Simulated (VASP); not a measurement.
# Sn (Fd-3m) in VASP: single point with r2SCAN

Aim: the single point of Sn with r2SCAN.

All numbers are computed with VASP 6.6.1; they aren't measurements. Logs are shortened: lines on timing, memory, paths and dates and some standing lists are left out, and cuts for length are marked.

### Step 1. The cell of the first run

It takes space group Fd-3m (No. 227, cubic). Conventional cell: a = 6.491 Å, b = 6.491 Å, c = 6.491 Å, α = 90.00°, β = 90.00°, γ = 90.00°. Within 3.7 Å of Sn (site symmetry -43m) lie 4 Sn at 2.81 Å.

This isn't the form of Sn at room conditions, which is tetragonal (white tin).

### Step 2. Single point, r2SCAN

File POSCAR:

```
Sn
1.0
    0.0000000000      3.2456000000      3.2456000000
    3.2456000000      0.0000000000      3.2456000000
    3.2456000000      3.2456000000      0.0000000000
Sn
2
Direct
    0.5000000000      0.5000000000      0.5000000000
    0.7500000000      0.7500000000      0.7500000000
```

File INCAR.step1:

```
PREC     = Accurate       # precision mode
ENCUT    = 550            # plane-wave cutoff, eV
ISMEAR   = 0              # smearing method
SIGMA    = 0.15           # smearing width, eV
LREAL    = F              # projectors in reciprocal space
LASPH    = T              # aspherical terms in the spheres
NELM     = 120            # most SCF steps
NBANDS   = 21             # bands
GGA      = PE             # functional
ALGO     = Normal         # electronic algorithm
EDIFF    = 1E-5           # SCF threshold, eV
LWAVE    = T              # write WAVECAR
LCHARG   = F              # write CHGCAR
GGA_COMPAT= F
```

File INCAR.step2:

```
PREC     = Accurate       # precision mode
ENCUT    = 550            # plane-wave cutoff, eV
EDIFF    = 1E-6           # SCF threshold, eV
ISMEAR   = 0              # smearing method
SIGMA    = 0.15           # smearing width, eV
LREAL    = F              # projectors in reciprocal space
LASPH    = T              # aspherical terms in the spheres
NELM     = 120            # most SCF steps
ALGO     = Normal         # electronic algorithm
ISIF     = 2              # what is computed and relaxed
LWAVE    = F              # write WAVECAR
LCHARG   = F              # write CHGCAR
METAGGA  = R2SCAN         # meta-GGA
LMIXTAU  = T            
NBANDS   = 21             # bands
ISTART   = 1            
GGA_COMPAT= F
```

File KPOINTS:

```
regular mesh
0
Gamma
  8 8 8
```

Potentials or basis: VASP PAW PBE potentials, release 64 (Sn_d).

Command:

```bash
cat potpaw_PBE.64/Sn_d/POTCAR > POTCAR
cp INCAR.step1 INCAR
mpirun -np 1 vasp_std > vasp.out
cp INCAR.step2 INCAR
mpirun -np 1 vasp_std > vasp.out
```

OUTCAR:

```text
PREC = Accurate
   ENCUT = 550
   EDIFF = 1E-6
   ISMEAR = 0
   LREAL = F
   LASPH = T
   NELM = 120
   ISIF = 2
   METAGGA = R2SCAN
   ISTART = 1

 ion  position               nearest neighbor table
   1  0.500  0.500  0.500-   2 2.81   2 2.81   2 2.81   2 2.81
   2  0.750  0.750  0.750-   1 2.81   1 2.81   1 2.81   1 2.81

  LATTYP: Found a face centered cubic cell.
 ALAT       =     6.4912000000

  Lattice vectors:

 A1 = (   0.0000000000,   3.2456000000,   3.2456000000)
 A2 = (   3.2456000000,   0.0000000000,   3.2456000000)
 A3 = (   3.2456000000,   3.2456000000,   0.0000000000)

Analysis of symmetry for initial positions (statically):
=====================================================================
 Subroutine PRICEL returns:
 Original cell was already a primitive cell.

 Routine SETGRP: Setting up the symmetry group for a
 face centered cubic supercell.

 Subroutine GETGRP returns: Found 48 space group operations
 (whereof 24 operations were pure point group operations)
 out of a pool of 48 trial point group operations.

The static configuration has the point symmetry T_d .
 The point group associated with its full space group is O_h .

Analysis of symmetry for dynamics (positions and initial velocities):
=====================================================================
 Subroutine PRICEL returns:
 Original cell was already a primitive cell.

 Routine SETGRP: Setting up the symmetry group for a
 face centered cubic supercell.

 Subroutine GETGRP returns: Found 48 space group operations
 (whereof 24 operations were pure point group operations)
 out of a pool of 48 trial point group operations.

The dynamic configuration has the point symmetry T_d .
 The point group associated with its full space group is O_h .

 Subroutine INISYM returns: Found 48 space group operations
 (whereof 24 operations are pure point group operations),
 and found     1 'primitive' translations

----------------------------------------------------------------------------------------

                                     Primitive cell

  volume of cell :      68.3778

  direct lattice vectors                    reciprocal lattice vectors
     0.000000000  3.245600000  3.245600000    -0.154054720  0.154054720  0.154054720
     3.245600000  0.000000000  3.245600000     0.154054720 -0.154054720  0.154054720
     3.245600000  3.245600000  0.000000000     0.154054720  0.154054720 -0.154054720
[... 80 lines left out ...]
   LSORBIT =      F    spin-orbit coupling
   LASPH  =      T    aspherical Exc in radial PAW
   ENCUT  =  550.0 eV  40.42 Ry    6.36 a.u.   8.78  8.78  8.78*2*pi/ulx,y,z
   NELM   =    120;   NELMIN=  2; NELMDL=  0     # of ELM steps
   EDIFF  = 0.1E-05   stopping-criterion for ELM
   LREAL  =      F    real-space projection
   EDIFFG = 0.1E-04   stopping-criterion for IOM
   NSW    =      0    number of steps for IOM
   IBRION =     -1    ionic relax: 0-MD 1-quasi-New 2-CG
   NFREE  =      0    steps in history (QN), initial steepest desc. (CG)
   ISIF   =      2    stress and relaxation
   ISYM   =      2    0-nonsym 1-usesym 2-fastsym
   POTIM  = 0.5000    time-step for ionic-motion
   TEBEG  =    0.0;   TEEND  =   0.0 temperature during run
   PSTRESS=    0.0 pullay stress
   NELECT =      28.0000    total number of electrons
   NUPDOWN=      -1.0000    fix difference up-down
   EMIN   =  10.00;   EMAX   =-10.00  energy-range for DOS
   EFERMI =   0.00;   METHOD = LEGACY
   ISMEAR =     0;   SIGMA  =   0.15  broadening in eV -4-tet -1-fermi 0-gaus
   EFERMI_NEDOS =   21; number of points for ismear=-14 and -15
   IALGO  =     38    algorithm
   IMIX   =      4    mixing-type and parameters
     AMIX     =   0.40;   BMIX     =  1.00
     AMIX_MAG =   1.60;   BMIX_MAG =  1.00
  volume/ion in A,a.u.               =      34.19       230.72
  Fermi-wavevector in a.u.,A,eV,Ry     =   1.215689  2.297319 20.108049  1.477900
  Thomas-Fermi vector in A             =   2.351068
   LORBIT       =      0    0 simple, 1 ext, 2 COOP (PROOUT), +10 PAW based schemes
   METAGGA = R2SCAN    functional components
   LHFCALC =     F    Hartree Fock is set to
   AEXX    =    0.0000 exact exchange contribution
   IVDW    =     0    specifies the selected vdW correction
   LEPSILON=     F    determine dielectric tensor
   LRPA    =     F    only Hartree local field effects (RPA)
 non-spin polarized calculation
 Gauss-broadening in eV      SIGMA  =   0.15
  energy-cutoff  :      550.00
  volume of cell :       68.38
 maximum number of plane-waves:      2044
   NGX = 17   NGY = 17   NGZ = 17

 number of electron      28.0000001 magnetization

 Free energy of the ion-electron system (eV)
  ---------------------------------------------------
  ext. energy  EPLUGINS =         0.00000000
  ---------------------------------------------------
  free energy    TOTEN  =       -49.47671495 eV

  energy without entropy =      -49.47574306  energy(sigma->0) =      -49.47622901

 E-fermi :   5.5792     XC(G=0):  -9.5878

 val. band max:        5.5783370508   @ k =   0.0000   0.0000   0.0000
 cond. band min:       5.7126577469   @ k =   0.5000   0.0000   0.0000
 fundamental gap:      0.1343206961
 Fermi energy:         5.5791615553

 k-point     1 :       0.0000    0.0000    0.0000
  band No.  band energies     occupation
      1     -16.8287      2.00000
      2     -16.8287      2.00000
      3     -16.8287      2.00000
      4     -16.7621      2.00000
      5     -16.7621      2.00000
      6     -16.4387      2.00000
[... 565 lines left out ...]
     20      14.5703      0.00000
     21      15.1132      0.00000

 [... further k-points ...]

------------------------ aborting loop because EDIFF is reached ----------------------------------------

  FORCE on cell =-STRESS in cart. coord.  units (eV):
  Direction    XX          YY          ZZ          XY          YZ          ZX
  --------------------------------------------------------------------------------------
  -------------------------------------------------------------------------------------
  Total        0.6781091      0.6781091      0.6781091      0.0000000      0.0000000      0.0000000
  in kB       15.8889495     15.8889495     15.8889495      0.0000000      0.0000000      0.0000000
  external PRESSURE =      15.8889495 kB  Pullay stress =       0.0000000 kB

 VOLUME and BASIS-vectors are now :
 -----------------------------------------------------------------------------
  energy-cutoff  :      550.00
  volume of cell :       68.38
      direct lattice vectors                 reciprocal lattice vectors
     0.000000000  3.245600000  3.245600000    -0.154054720  0.154054720  0.154054720
     3.245600000  0.000000000  3.245600000     0.154054720 -0.154054720  0.154054720
     3.245600000  3.245600000  0.000000000     0.154054720  0.154054720 -0.154054720

 POSITION                                       TOTAL-FORCE (eV/Angst)
 -----------------------------------------------------------------------------------
      3.24560      3.24560      3.24560        -0.000000     -0.000000     -0.000000
      4.86840      4.86840      4.86840         0.000000      0.000000      0.000000
 -----------------------------------------------------------------------------------
    total drift:                                0.000000      0.000000      0.000000

  FREE ENERGIE OF THE ION-ELECTRON SYSTEM (eV)
  ---------------------------------------------------
  free  energy   TOTEN  =       -49.4767149465 eV

  energy  without entropy=      -49.4757430649  energy(sigma->0) =      -49.47622901
```

Run time: 2.6 min. Hardware: 1 thread of Intel Xeon 8481C, shared host; peak memory 0.23 GiB.

What came out:

| Item | Value |
| --- | --- |
| Free energy | -49.4767 eV |
| Pressure | 1.6 GPa |
| Band gap on the k mesh | zero (filled and empty bands touch) |

Caveat: the PAW data sets were made with another functional, which shifts forces and pressure a little; spin-orbit coupling is left out, which moves the levels of the heavy elements.

The gap in the log of VASP goes by the Fermi energy; the results here count the filled bands.